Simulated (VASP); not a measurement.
Set up this calculation in VASP 6.6.1, as the native input.

| Property | Result |
| --- | --- |
| Task | single point |
| Functional | PBE |
| Potentials or basis | VASP PAW PBE potentials, release 64 (Ga_d, As) |
| Cutoff | 520 eV |
| k mesh | 8 × 8 × 8 |
| Occupations | fermi-dirac, width 0.02 eV |
| Spin | no spin polarisation |
| Dipole correction | no |
| Further INCAR settings | ALGO = Normal; EDIFF = 1e-06; NBANDS = 16 |

The structure of GaAs lies in POSCAR:

```
GaAs
1.0
   -0.0530361955      2.8367106019      2.8367106019
    2.8367106019     -0.0530361955      2.8367106019
    2.8367106019      2.8367106019     -0.0530361955
Ga As
1 1
Direct
   -0.0011604771     -0.0011604771     -0.0011604771
    0.2511604771      0.2511604771      0.2511604771
```

This cell differs from its parent crystal: epitaxial 111 strain +2.0%.

These files were run (other wordings do the same):

INCAR

```
  PREC = Accurate
  ENCUT = 520
  EDIFF = 1E-6
  ISMEAR = -1
  SIGMA = 0.02
  LREAL = False
  LASPH = True
  NELM = 60
  ALGO = Normal
  ISIF = 2
  LWAVE = False
  LCHARG = False
  GGA = PE
  NBANDS = 16
```

KPOINTS

```
regular mesh
0
Gamma
  8 8 8
```

Potentials or basis: VASP PAW PBE potentials, release 64 (Ga_d, As).

Run with:

```console
$ cat potpaw_PBE.64/Ga_d/POTCAR potpaw_PBE.64/As/POTCAR > POTCAR
$ mpirun -np 1 vasp_std > vasp.out
```

It gave:

```yaml
Pressure: 0.8 GPa
Largest_force: 0.026 eV/Å
Band_gap_on_the_k_mesh: 0.17 eV
```

Caveat: the cell differs from its parent crystal (epitaxial 111 strain +2.0%).

Run time: 82 s on 1 thread of Intel Xeon 8259CL, with other jobs on the host, peak memory 0.2 GiB.
